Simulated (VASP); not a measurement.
Runs of VASP 6.6.1 on GdN. The structure is that of space group Pm-3m (No. 221), or close to it. The cells are those of the table. 

```csv
level,spin,cell,k mesh,cutoff (eV),smearing,second try,gap on the mesh (eV),pressure (GPa),moment (μB)
r2SCAN,off,"a = 3.019 Å, 2 atoms",12 × 12 × 12,880,gaussian 0.05 eV,not_converged,none,-1.4,-
r2SCAN,"collinear, ferromagnetic start","a = 3.019 Å, 2 atoms",12 × 12 × 12,800,gaussian 0.05 eV,-,none,0.3,7.00
r2SCAN,"collinear, ferromagnetic start","a = 3.036 Å, 2 atoms",12 × 12 × 12,800,gaussian 0.05 eV,-,none,(b),7.00
RPBE,"collinear, ferromagnetic start","a = 3.019 Å, 2 atoms",12 × 12 × 12,600,gaussian 0.05 eV,-,none,(a),6.99
PBE,"collinear, ferromagnetic start","a = 3.036 Å, 2 atoms",6 × 6 × 6,600,gaussian 0.05 eV,-,none,-0.3,6.99
r2SCAN,"collinear, ferromagnetic start","a = 3.019 Å, 2 atoms",12 × 12 × 12,800,methfessel-paxton 0.001 eV,-,none,0.4,7.00
```

Alike in all rows: task single point; potentials or basis VASP PAW PBE potentials, release 64 (Gd, N).

Fill in the values left out.

(a) 6.3; (b) -2.3.

Caveats: spin-orbit coupling is left out, which moves the levels of the heavy elements; semilocal functionals describe open f shells poorly, which spoils levels, moments and volumes; the PAW data sets were made with another functional, which shifts forces and pressure a little (at least some runs); a cell with one magnetic atom can't hold antiferromagnetic order, which such compounds often take (at least some runs); an odd number of electrons without spin polarisation forces a metal (at least some runs); a magnetic or distorted state may lie lower (at least some runs); the cell stands under pressure (at least some runs).

A k mesh can miss the band edges, and the runs leave out spin-orbit coupling on Gd.

A gap of «none» marks levels without a gap at the run's occupations.

Wall time of the runs with 2 atoms in the input: PBE single point, 1.8 min on one MPI rank; RPBE single point, 6.4 min on one MPI rank; r2SCAN single point (4 runs), 11 to 21 min each on 1 to 4 MPI ranks. They ran on Intel Xeon Platinum 8259CL (Skylake/Cascade Lake) or virtual AMD Turin. Launch command of the longest: `mpirun -np 1 vasp_std > vasp.out`. This isn't a like-for-like benchmark. The hosts were shared with other jobs, which can slow a run.
